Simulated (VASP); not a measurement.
MgCd3Se4: single point with PBE

The system is MgCd3Se4.

```
Mg Cd Se
1.0
     4.36228    0.00000    0.00000
     0.00000    4.36228    0.00000
     0.00000    0.00000   12.21874
Mg Cd Se
1 3 4
Direct
  0.50000 0.50000 0.50000
  0.00000 0.00000 0.74511
  0.50000 0.50000 0.00000
  0.00000 0.00000 0.25489
  0.50000 0.00000 0.12740
  0.00000 0.50000 0.38309
  0.50000 0.00000 0.61691
  0.00000 0.50000 0.87260
```

* Program: VASP 6.6.1
* Task: single point
* Functional: PBE
* Potentials or basis: VASP PAW PBE potentials, release 64 (Mg, Cd, Se)
* Cutoff: 520 eV
* k mesh: 4 × 4 × 2
* Occupations: gaussian, width 0.1 eV
* Spin: no spin polarisation
* Dipole correction: no
* Further INCAR settings: ALGO = Normal; EDIFF = 1e-06; NBANDS = 41

The pressure is 0.1 GPa. The largest force is 0.041 eV/Å. The band gap on the k mesh is 0.91 eV.

Forces in eV/Å, atoms in the order of the input:
```
Mg   0.000  0.000  0.000
Cd   0.000  0.000 -0.009
Cd   0.000  0.000  0.000
Cd   0.000  0.000  0.009
Se   0.000  0.000  0.003
Se   0.000  0.000  0.041
Se   0.000  0.000 -0.041
Se   0.000  0.000 -0.003
```

Levels at points of the mesh, in eV from the valence-band top:
| k point | band 29 | band 30 | band 31 | band 32 | band 33 | band 34 |
| --- | --- | --- | --- | --- | --- | --- |
| (0.00, 0.00, 0.00) | -0.04 | 0.00 | 0.00 | 0.91 | 3.21 | 3.49 |
| (0.50, 0.00, 0.00) | -0.55 | -0.54 | -0.54 | 2.45 | 2.80 | 3.80 |
| (0.50, 0.50, 0.00) | -1.54 | -1.54 | -1.51 | 3.25 | 3.25 | 3.57 |
| (0.00, 0.00, 0.50) | -0.43 | -0.17 | -0.17 | 1.93 | 2.31 | 3.55 |
| (0.50, 0.00, 0.50) | -0.62 | -0.54 | -0.54 | 3.06 | 3.06 | 3.14 |
| (0.50, 0.50, 0.50) | -1.69 | -1.68 | -1.68 | 3.86 | 3.86 | 4.02 |

It took 88 s on 1 thread of Intel(R) Xeon(R) Platinum 8375C CPU @ 2.90GHz (Ice Lake), on a shared host, peak memory 0.35 GiB.
